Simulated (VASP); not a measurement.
# Re (P6_3/mmc) in VASP: a series of runs, part 3 of 3

VASP 6.6.1.

## Step 4: Single point, RPBE (15.11 Å³/atom)

This run uses another cell than the first one, of 15.11 Å³/atom.

The input, INCAR:

```
SYSTEM = Re
ALGO = Normal ; EDIFF = 1E-7
ENCUT = 520 ; GGA = RP
ISIF = 2 ; ISMEAR = -1
LASPH = .True. ; LCHARG = .False.
LREAL = .False. ; LWAVE = .False.
NBANDS = 14 ; NELM = 60
PREC = Accurate ; SIGMA = 0.1
```

The input, KPOINTS:

```
k-points
0
Gamma
  21 21 12
  0 0 0
```

The input, POSCAR:

```
Re
1.0
    2.7863887264      0.0000000000      0.0000000000
   -1.3931943632      2.4130834219      0.0000000000
    0.0000000000      0.0000000000      4.4957098969
Re
2
Direct
    0.3333333333      0.6666666667      0.2500000000
    0.6666666667      0.3333333333      0.7500000000
```

Potentials or basis: VASP PAW PBE potentials, release 64 (Re).

The run is started by

```sh
$ cat potpaw_PBE.64/Re/POTCAR > POTCAR
$ mpirun -np 1 vasp_std > vasp.out
```

OUTCAR:

```text
SYSTEM = Re
   EDIFF = 1E-7
   ENCUT = 520
   GGA = RP
   ISIF = 2
   ISMEAR = -1
   LASPH = .True.
   LREAL = .False.
   NELM = 60
   PREC = Accurate

 ion  position               nearest neighbor table
   1  0.333  0.667  0.250-   2 2.76   2 2.76   2 2.76   2 2.76   2 2.76   2 2.76
   2  0.667  0.333  0.750-   1 2.76   1 2.76   1 2.76   1 2.76   1 2.76   1 2.76

  LATTYP: Found a hexagonal cell.
 ALAT       =     2.7863887264
 C/A-ratio  =     1.6134539500

  Lattice vectors:

 A1 = (   2.7863887264,   0.0000000000,   0.0000000000)
 A2 = (  -1.3931943632,   2.4130834219,   0.0000000000)
 A3 = (   0.0000000000,   0.0000000000,   4.4957098969)

Analysis of symmetry for initial positions (statically):
=====================================================================
 Subroutine PRICEL returns:
 Original cell was already a primitive cell.

 Routine SETGRP: Setting up the symmetry group for a
 hexagonal supercell.

 Subroutine GETGRP returns: Found 24 space group operations
 (whereof 12 operations were pure point group operations)
 out of a pool of 24 trial point group operations.

The static configuration has the point symmetry D_3d.
 The point group associated with its full space group is D_6h.

Analysis of symmetry for dynamics (positions and initial velocities):
=====================================================================
 Subroutine PRICEL returns:
 Original cell was already a primitive cell.

 Routine SETGRP: Setting up the symmetry group for a
 hexagonal supercell.

 Subroutine GETGRP returns: Found 24 space group operations
 (whereof 12 operations were pure point group operations)
 out of a pool of 24 trial point group operations.

The dynamic configuration has the point symmetry D_3d.
 The point group associated with its full space group is D_6h.

 Subroutine INISYM returns: Found 24 space group operations
 (whereof 12 operations are pure point group operations),
[... 122 lines left out ...]
   LHFCALC =     F    Hartree Fock is set to
   AEXX    =    0.0000 exact exchange contribution
   IVDW    =     0    specifies the selected vdW correction
   LEPSILON=     F    determine dielectric tensor
   LRPA    =     F    only Hartree local field effects (RPA)
 non-spin polarized calculation
  energy-cutoff  :      520.00
  volume of cell :       30.23
 maximum number of plane-waves:       829
 NGX is ok and might be reduce to    24

 number of electron      14.0000000 magnetization

 Free energy of the ion-electron system (eV)
  ---------------------------------------------------
  ext. energy  EPLUGINS =         0.00000000
  ---------------------------------------------------
  free energy    TOTEN  =       -23.66469617 eV

  energy without entropy =      -23.60826210  energy(sigma->0) =      -23.63647913

 E-fermi :   7.6374     XC(G=0): -13.5549

 val. band max:        7.6349655087   @ k =   0.3333   0.1905   0.4167
 cond. band min:       7.6443958179   @ k =   0.4762   0.0476   0.5000
 fundamental gap:      0.0094303092
 Fermi energy:         7.6373545296

 k-point     1 :       0.0000    0.0000    0.0000
  band No.  band energies     occupation
      1      -2.0387      2.00000
      2       1.2148      2.00000
      3       6.1283      2.00000
      4       6.1283      2.00000
      5       6.1394      2.00000
      6       6.9311      1.99829
      7       6.9311      1.99829
      8       7.8193      0.27902
      9       7.8193      0.27902
     10       8.1934      0.00767
     11      10.8776      0.00000
     12      10.8776      0.00000
     13      17.3259      0.00000
     14      21.6973      0.00000
[... 377 lines left out ...]
      1       0.1642      2.00000
      2       2.8317      2.00000
      3       4.3915      2.00000
      4       4.4543      2.00000
      5       5.9573      2.00000
      6       6.2231      2.00000
      7       7.3311      1.91066
      8       7.8293      0.25588
      9       8.4323      0.00071
     10       9.2316      0.00000
     11      11.4161      0.00000
     12      16.0942      0.00000
     13      16.8322      0.00000
     14      22.6090      0.00000

 [... further k-points ...]

------------------------ aborting loop because EDIFF is reached ----------------------------------------

  FORCE on cell =-STRESS in cart. coord.  units (eV):
  Direction    XX          YY          ZZ          XY          YZ          ZX
  --------------------------------------------------------------------------------------
  -------------------------------------------------------------------------------------
  Total       -0.1257919     -0.1257919     -0.1344758      0.0000000      0.0000000      0.0000000
  in kB       -6.6673118     -6.6673118     -7.1275834      0.0000000      0.0000000      0.0000000
  external PRESSURE =      -6.8207357 kB  Pullay stress =       0.0000000 kB

 VOLUME and BASIS-vectors are now :
 -----------------------------------------------------------------------------
  energy-cutoff  :      520.00
  volume of cell :       30.23
      direct lattice vectors                 reciprocal lattice vectors
     2.786388726  0.000000000  0.000000000     0.358887470  0.207203777  0.000000000
    -1.393194363  2.413083422  0.000000000     0.000000000  0.414407555  0.000000000
     0.000000000  0.000000000  4.495709897     0.000000000  0.000000000  0.222434281

 POSITION                                       TOTAL-FORCE (eV/Angst)
 -----------------------------------------------------------------------------------
     -0.00000      1.60872      1.12393        -0.000000     -0.000000      0.000000
      1.39319      0.80436      3.37178         0.000000      0.000000      0.000000
 -----------------------------------------------------------------------------------
    total drift:                               -0.000000      0.000000     -0.000000

  FREE ENERGIE OF THE ION-ELECTRON SYSTEM (eV)
  ---------------------------------------------------
  free  energy   TOTEN  =       -23.6646961734 eV

  energy  without entropy=      -23.6082620960  energy(sigma->0) =      -23.63647913
```

stdout:

```text
POSCAR found type information on POSCAR Re
 POSCAR found :  1 types and       2 ions
 scaLAPACK will be used
 -----------------------------------------------------------------------------
|                                                                             |
|                                                                             |
|     You enforced a specific xc type in the INCAR file but a different       |
|     I HOPE YOU KNOW WHAT YOU ARE DOING!                                     |
|                                                                             |
 -----------------------------------------------------------------------------

 LDA part: xc-table for (Slater+PW92), standard interpolation
 POSCAR, INCAR and KPOINTS ok, starting setup
 FFT: planning ... GRIDC
 FFT: planning ... GRID_SOFT
 FFT: planning ... GRID
 WAVECAR not read
 entering main loop
```

It took 3.8 min on 1 thread of AMD EPYC 7R13, shared host; peak memory 0.26 GiB.

What came out:

```
Free energy            : -23.6647 eV
Pressure               : -0.7 GPa
Band gap on the k mesh : zero (bands 7 and 8 overlap by 3.08 eV)
```

Caveat: the PAW data sets were made with another functional, which shifts forces and pressure a little; spin-orbit coupling is left out, which moves the levels of the heavy elements.

## Step 5: Single point, RPBE (15.72 Å³/atom)

This run uses another cell than the first one, of 15.72 Å³/atom.

The input, INCAR:

```
PREC = Accurate ; ENCUT = 520
EDIFF = 1E-6 ; ISMEAR = -1
SIGMA = 0.1 ; LREAL = F
LASPH = T ; NELM = 100
ALGO = Normal ; ISIF = 2
LWAVE = F ; LCHARG = F
GGA = RP ; NBANDS = 14
```

The input, KPOINTS:

```
regular mesh
0
Gamma
  21 21 12
```

The input, POSCAR:

```
Re
1.0
    2.8230559408      0.0000000000      0.0000000000
   -1.4115279704      2.4448381611      0.0000000000
    0.0000000000      0.0000000000      4.5548707589
Re
2
Direct
    0.3333333333      0.6666666667      0.2500000000
    0.6666666667      0.3333333333      0.7500000000
```

The run is started by

```sh
$ cat potpaw_PBE.64/Re/POTCAR > POTCAR
$ mpirun -np 1 vasp_std > vasp.out
```

Run time: 3.6 min. Hardware: 1 thread of AMD EPYC 7R13, shared host; peak memory 0.26 GiB.

Results (log left out):

- Free energy: -23.6106 eV
- Pressure: -13.5 GPa
- Band gap on the k mesh: zero (bands 7 and 8 overlap by 2.88 eV)

Stress tensor (GPa, compression positive):
```
-13.39   0.00   0.00
  0.00 -13.39   0.00
  0.00   0.00 -13.61
```

Levels at points of the mesh, in eV from the Fermi level:
```
           k point  band 5  band 6  band 7  band 8  band 9  band 10
(0.00, 0.00, 0.00)   -1.41   -0.66   -0.66    0.18    0.18     0.49
(0.00, 0.00, 0.50)   -1.54   -1.54   -1.54   -1.54    2.31     2.31
```

Caveat: the cell stands under tension; the PAW data sets were made with another functional, which shifts forces and pressure a little; spin-orbit coupling is left out, which moves the levels of the heavy elements.

## Step 6: Overview

| cell | gap on the mesh (eV) | pressure (GPa) |
| --- | --- | --- |
| a = 2.749, b = 2.749, c = 4.435 Å, angles 90.0, 90.0, 120.0°, 2 atoms | none | 15.3 |
| a = 2.786, b = 2.786, c = 4.496 Å, angles 90.0, 90.0, 120.0°, 2 atoms | none | -0.7 |
| a = 2.823, b = 2.823, c = 4.555 Å, angles 90.0, 90.0, 120.0°, 2 atoms | none | -13.5 |

Alike in all rows: task single point; level RPBE; potentials or basis VASP PAW PBE potentials, release 64 (Re); no spin polarisation; k mesh 21 × 21 × 12; cutoff (eV) 520; smearing fermi-dirac 0.1 eV.

Caveats: the PAW data sets were made with another functional, which shifts forces and pressure a little; spin-orbit coupling is left out, which moves the levels of the heavy elements; the cell stands under pressure (at least some runs); the cell stands under tension (at least some runs).

Total energies depend on the potentials used, so only differences within one code and one set of settings carry meaning.
